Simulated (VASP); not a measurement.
# Ti3Al (Fm-3m) in VASP: notebook

Ti3Al is run at these levels: PBEsol; tasks: single point.

Program: VASP 6.6.1. These are calculated values, not measurements. Logs are shortened: lines on timing, memory, paths and dates and some standing lists are left out, and cuts for length are marked.

**1. The cell of the first run**

Symmetry: Fm-3m, No. 225, cubic system. Conventional cell: a = 5.799 Å, b = 5.799 Å, c = 5.799 Å, α = 90.00°, β = 90.00°, γ = 90.00°. Within 3.3 Å of Ti (site symmetry -43m) lie 4 Al at 2.51 Å and 10 Ti at 2.51 to 2.90 Å. Within 3.3 Å of Ti (site symmetry m-3m) lie 8 Ti at 2.51 Å and 6 Al at 2.90 Å. Al (site symmetry m-3m) has 14 Ti at 2.51 to 2.90 Å within 3.3 Å.

**2. Single point, PBEsol (12.19 Å³/atom)**

INCAR

```
SYSTEM = Ti3Al
  PREC = Accurate
  ENCUT = 520
  EDIFF = 1E-7
  ISMEAR = 0
  SIGMA = 0.15
  LREAL = .FALSE.
  LASPH = .TRUE.
  NELM = 80
  ALGO = Normal
  ISIF = 2
  LWAVE = .FALSE.
  LCHARG = .FALSE.
  GGA = PS
  NBANDS = 28
```

KPOINTS

```
Automatic mesh
0
G
  12 12 12
  0 0 0
```

POSCAR

```
Ti3Al
1.0
    0.0000000000      2.8993260424      2.8993260424
    2.8993260424      0.0000000000      2.8993260424
    2.8993260424      2.8993260424      0.0000000000
Ti Al
3 1
Direct
    0.7500000000      0.7500000000      0.7500000000
    0.2500000000      0.2500000000      0.2500000000
    0.0000000000      0.0000000000      0.0000000000
    0.5000000000      0.5000000000      0.5000000000
```

Potentials or basis: VASP PAW PBE potentials, release 64 (Ti_sv, Al).

Command:

```sh
$ cat potpaw_PBE.64/Ti_sv/POTCAR potpaw_PBE.64/Al/POTCAR > POTCAR
$ mpirun -np 1 vasp_std > vasp.out
```

OUTCAR:

```text
SYSTEM = Ti3Al
   PREC = Accurate
   ENCUT = 520
   EDIFF = 1E-7
   ISMEAR = 0
   LREAL = .FALSE.
   LASPH = .TRUE.
   NELM = 80
   ISIF = 2
   GGA = PS

 ion  position               nearest neighbor table
   1  0.750  0.750  0.750-   4 2.51   4 2.51   4 2.51   3 2.51   4 2.51   3 2.51   3 2.51   3 2.51
                             2 2.90   2 2.90   2 2.90   2 2.90   2 2.90   2 2.90
   2  0.250  0.250  0.250-   3 2.51   3 2.51   3 2.51   3 2.51   4 2.51   4 2.51   4 2.51   4 2.51
                             1 2.90   1 2.90   1 2.90   1 2.90   1 2.90   1 2.90
   3  0.000  0.000  0.000-   1 2.51   1 2.51   1 2.51   1 2.51   2 2.51   2 2.51   2 2.51   2 2.51
                             4 2.90   4 2.90   4 2.90   4 2.90   4 2.90   4 2.90
   4  0.500  0.500  0.500-   2 2.51   2 2.51   2 2.51   1 2.51   2 2.51   1 2.51   1 2.51   1 2.51
                             3 2.90   3 2.90   3 2.90   3 2.90   3 2.90   3 2.90

  LATTYP: Found a face centered cubic cell.
 ALAT       =     5.7986520848

  Lattice vectors:

 A1 = (   0.0000000000,   2.8993260424,   2.8993260424)
 A2 = (   2.8993260424,   0.0000000000,   2.8993260424)
 A3 = (   2.8993260424,   2.8993260424,   0.0000000000)

Analysis of symmetry for initial positions (statically):
=====================================================================
 Subroutine PRICEL returns:
 Original cell was already a primitive cell.

 Routine SETGRP: Setting up the symmetry group for a
 face centered cubic supercell.

 Subroutine GETGRP returns: Found 48 space group operations
 (whereof 48 operations were pure point group operations)
 out of a pool of 48 trial point group operations.

The static configuration has the point symmetry O_h .

Analysis of symmetry for dynamics (positions and initial velocities):
=====================================================================
 Subroutine PRICEL returns:
 Original cell was already a primitive cell.

 Routine SETGRP: Setting up the symmetry group for a
 face centered cubic supercell.

 Subroutine GETGRP returns: Found 48 space group operations
 (whereof 48 operations were pure point group operations)
 out of a pool of 48 trial point group operations.

The dynamic configuration has the point symmetry O_h .

 Subroutine INISYM returns: Found 48 space group operations
 (whereof 48 operations are pure point group operations),
 and found     1 'primitive' translations

----------------------------------------------------------------------------------------

                                     Primitive cell

  volume of cell :      48.7440

  direct lattice vectors                    reciprocal lattice vectors
     0.000000000  2.899326042  2.899326042    -0.172453871  0.172453871  0.172453871
     2.899326042  0.000000000  2.899326042     0.172453871 -0.172453871  0.172453871
     2.899326042  2.899326042  0.000000000     0.172453871  0.172453871 -0.172453871

  length of vectors
     4.100266211  4.100266211  4.100266211     0.298698867  0.298698867  0.298698867

  position of ions in fractional coordinates (direct lattice)
     0.750000000  0.750000000  0.750000000
     0.250000000  0.250000000  0.250000000
     0.000000000  0.000000000  0.000000000
     0.500000000  0.500000000  0.500000000

  ion indices of the primitive-cell ions
   primitive index   ion index
                 1           1
                 2           2
                 3           3
                 4           4

----------------------------------------------------------------------------------------

 KPOINTS: Automatic mesh

Automatic generation of k-mesh.
 Grid dimensions read from file:
 generate k-points for:   12   12   12

 Generating k-lattice:

  Cartesian coordinates                     Fractional coordinates (reciprocal lattice)
    -0.014371156  0.014371156  0.014371156     0.083333333  0.000000000  0.000000000
     0.014371156 -0.014371156  0.014371156     0.000000000  0.083333333  0.000000000
     0.014371156  0.014371156 -0.014371156     0.000000000  0.000000000  0.083333333

  Length of vectors
     0.024891572  0.024891572  0.024891572

  Shift w.r.t. Gamma in fractional coordinates (k-lattice)
     0.000000000  0.000000000  0.000000000

 Subroutine IBZKPT returns following result:
 ===========================================

 Found     72 irreducible k-points:

 Following reciprocal coordinates:
            Coordinates               Weight
  0.000000  0.000000  0.000000      1.000000
  0.083333  0.000000  0.000000      8.000000
  0.166667  0.000000  0.000000      8.000000
  0.250000  0.000000  0.000000      8.000000
  0.333333  0.000000  0.000000      8.000000
  0.416667  0.000000  0.000000      8.000000
[... 16 lines left out ...]
  0.500000  0.166667  0.000000     24.000000
 -0.416667  0.166667  0.000000     24.000000
 [... further k-points ...]
   k-points           NKPTS =     72   k-points in BZ     NKDIM =     72   number of bands    NBANDS=     28
   number of dos      NEDOS =    301   number of ions     NIONS =      4
   total plane-waves  NPLWV =  27000
   dimension x,y,z NGX =    30 NGY =   30 NGZ =   30
   dimension x,y,z NGXF=    60 NGYF=   60 NGZF=   60
   ions per type =               3   1
   NGX,Y,Z   is equivalent  to a cutoff of  12.16, 12.16, 12.16 a.u.
   NGXF,Y,Z  is equivalent  to a cutoff of  24.33, 24.33, 24.33 a.u.
 SYSTEM =  Ti3Al
   PREC   = accura    normal or accurate (medium, high low for compatibility)
   ISTART =      0    job   : 0-new  1-cont  2-samecut
   ICHARG =      2    charge: 1-file 2-atom 10-const
   ISPIN  =      1    spin polarized calculation?
   LNONCOLLINEAR =      F non collinear calculations
   LSORBIT =      F    spin-orbit coupling
   LASPH  =      T    aspherical Exc in radial PAW
   ENCUT  =  520.0 eV  38.22 Ry    6.18 a.u.   7.62  7.62  7.62*2*pi/ulx,y,z
   NELM   =     80;   NELMIN=  2; NELMDL= -5     # of ELM steps
   EDIFF  = 0.1E-06   stopping-criterion for ELM
   LREAL  =      F    real-space projection
   EDIFFG = 0.1E-05   stopping-criterion for IOM
   NSW    =      0    number of steps for IOM
   IBRION =     -1    ionic relax: 0-MD 1-quasi-New 2-CG
   NFREE  =      0    steps in history (QN), initial steepest desc. (CG)
   ISIF   =      2    stress and relaxation
   ISYM   =      2    0-nonsym 1-usesym 2-fastsym
   POTIM  = 0.5000    time-step for ionic-motion
   TEBEG  =    0.0;   TEEND  =   0.0 temperature during run
   PSTRESS=    0.0 pullay stress
   NELECT =      39.0000    total number of electrons
   NUPDOWN=      -1.0000    fix difference up-down
   EMIN   =  10.00;   EMAX   =-10.00  energy-range for DOS
   EFERMI =   0.00;   METHOD = LEGACY
   ISMEAR =     0;   SIGMA  =   0.15  broadening in eV -4-tet -1-fermi 0-gaus
   EFERMI_NEDOS =   21; number of points for ismear=-14 and -15
   IALGO  =     38    algorithm
   IMIX   =      4    mixing-type and parameters
     AMIX     =   0.40;   BMIX     =  1.00
     AMIX_MAG =   1.60;   BMIX_MAG =  1.00
  volume/ion in A,a.u.               =      12.19        82.24
  Fermi-wavevector in a.u.,A,eV,Ry     =   1.519810  2.872025 31.427044  2.309823
  Thomas-Fermi vector in A             =   2.628746
   LORBIT       =      0    0 simple, 1 ext, 2 COOP (PROOUT), +10 PAW based schemes
   GGA     = PS    functional components
   LHFCALC =     F    Hartree Fock is set to
   AEXX    =    0.0000 exact exchange contribution
   IVDW    =     0    specifies the selected vdW correction
   LEPSILON=     F    determine dielectric tensor
   LRPA    =     F    only Hartree local field effects (RPA)
 non-spin polarized calculation
 Gauss-broadening in eV      SIGMA  =   0.15
  energy-cutoff  :      520.00
  volume of cell :       48.74
 maximum number of plane-waves:      1363
   NGX = 15   NGY = 15   NGZ = 15

 number of electron      38.9999988 magnetization

 Free energy of the ion-electron system (eV)
  ---------------------------------------------------
  ext. energy  EPLUGINS =         0.00000000
  ---------------------------------------------------
  free energy    TOTEN  =       -27.50759448 eV

  energy without entropy =      -27.44634529  energy(sigma->0) =      -27.47696989

 E-fermi :  11.7600     XC(G=0): -12.9462

 val. band max:       11.7579361637   @ k =  -0.4167   0.3333   0.0833
 cond. band min:      11.7634819920   @ k =  -0.4167   0.0833   0.0000
 fundamental gap:      0.0055458283
 Fermi energy:        11.7599597575

 k-point     1 :       0.0000    0.0000    0.0000
  band No.  band energies     occupation
      1     -44.0575      2.00000
      2     -43.6888      2.00000
      3     -43.4304      2.00000
      4     -20.5648      2.00000
      5     -20.5648      2.00000
      6     -20.5648      2.00000
[... 20 lines left out ...]
     27      16.2782      0.00000
     28      16.2782      0.00000

 k-point     2 :       0.0833    0.0000    0.0000
  band No.  band energies     occupation
      1     -44.0488      2.00000
      2     -43.6913      2.00000
      3     -43.4370      2.00000
      4     -20.6199      2.00000
      5     -20.5922      2.00000
      6     -20.5922      2.00000
[... 20 lines left out ...]
     27      16.3015      0.00000
     28      16.3015      0.00000

 k-point     3 :       0.1667    0.0000    0.0000
  band No.  band energies     occupation
      1     -44.0238      2.00000
      2     -43.6985      2.00000
      3     -43.4559      2.00000
      4     -20.6865      2.00000
      5     -20.6441      2.00000
      6     -20.6441      2.00000
[... 20 lines left out ...]
     27      16.3001      0.00000
     28      16.3001      0.00000

 k-point     4 :       0.2500    0.0000    0.0000
  band No.  band energies     occupation
      1     -43.9852      2.00000
      2     -43.7106      2.00000
      3     -43.4841      2.00000
      4     -20.7218      2.00000
      5     -20.6951      2.00000
      6     -20.6951      2.00000
[... 578 lines left out ...]
     27      15.8524      0.00000
     28      15.9553      0.00000

 k-point    23 :       0.5000    0.1667    0.0000
  band No.  band energies     occupation
      1     -43.8559      2.00000
      2     -43.7559      2.00000
      3     -43.5717      2.00000
      4     -20.8462      2.00000
      5     -20.8253      2.00000
      6     -20.6695      2.00000
[... 20 lines left out ...]
     27      15.7795      0.00000
     28      15.8523      0.00000

 k-point    24 :      -0.4167    0.1667    0.0000
  band No.  band energies     occupation
      1     -43.8480      2.00000
      2     -43.7611      2.00000
      3     -43.5745      2.00000
      4     -20.8237      2.00000
      5     -20.8221      2.00000
      6     -20.6913      2.00000
[... 20 lines left out ...]
     27      15.9044      0.00000
     28      15.9147      0.00000

 [... further k-points ...]

------------------------ aborting loop because EDIFF is reached ----------------------------------------

  FORCE on cell =-STRESS in cart. coord.  units (eV):
  Direction    XX          YY          ZZ          XY          YZ          ZX
  --------------------------------------------------------------------------------------
  -------------------------------------------------------------------------------------
  Total       16.7718450     16.7718450     16.7718450      0.0000000      0.0000000     -0.0000000
  in kB      551.2774887    551.2774887    551.2774887      0.0000000      0.0000000     -0.0000000
  external PRESSURE =     551.2774887 kB  Pullay stress =       0.0000000 kB

 VOLUME and BASIS-vectors are now :
 -----------------------------------------------------------------------------
  energy-cutoff  :      520.00
  volume of cell :       48.74
      direct lattice vectors                 reciprocal lattice vectors
     0.000000000  2.899326042  2.899326042    -0.172453871  0.172453871  0.172453871
     2.899326042  0.000000000  2.899326042     0.172453871 -0.172453871  0.172453871
     2.899326042  2.899326042  0.000000000     0.172453871  0.172453871 -0.172453871

 POSITION                                       TOTAL-FORCE (eV/Angst)
 -----------------------------------------------------------------------------------
      4.34899      4.34899      4.34899        -0.000000     -0.000000      0.000000
      1.44966      1.44966      1.44966         0.000000      0.000000     -0.000000
      0.00000      0.00000      0.00000         0.000000      0.000000     -0.000000
      2.89933      2.89933      2.89933         0.000000      0.000000     -0.000000
 -----------------------------------------------------------------------------------
    total drift:                                0.000000     -0.000000      0.000000

  FREE ENERGIE OF THE ION-ELECTRON SYSTEM (eV)
  ---------------------------------------------------
  free  energy   TOTEN  =       -27.5075944792 eV

  energy  without entropy=      -27.4463452915  energy(sigma->0) =      -27.47696989
```

It took 64 s on 1 thread of AMD EPYC 9R45 (Zen 5), shared host; peak memory 0.19 GiB.

Results:

```yaml
Free_energy: -27.5076 eV
Pressure: 55.1 GPa
Band_gap_on_the_k_mesh: zero (an odd number of electrons rules out a gap without spin polarisation)
```

Caveat: the cell stands under pressure; the PAW data sets were made with another functional, which shifts forces and pressure a little.

(Part 1 of 2 ends here.)
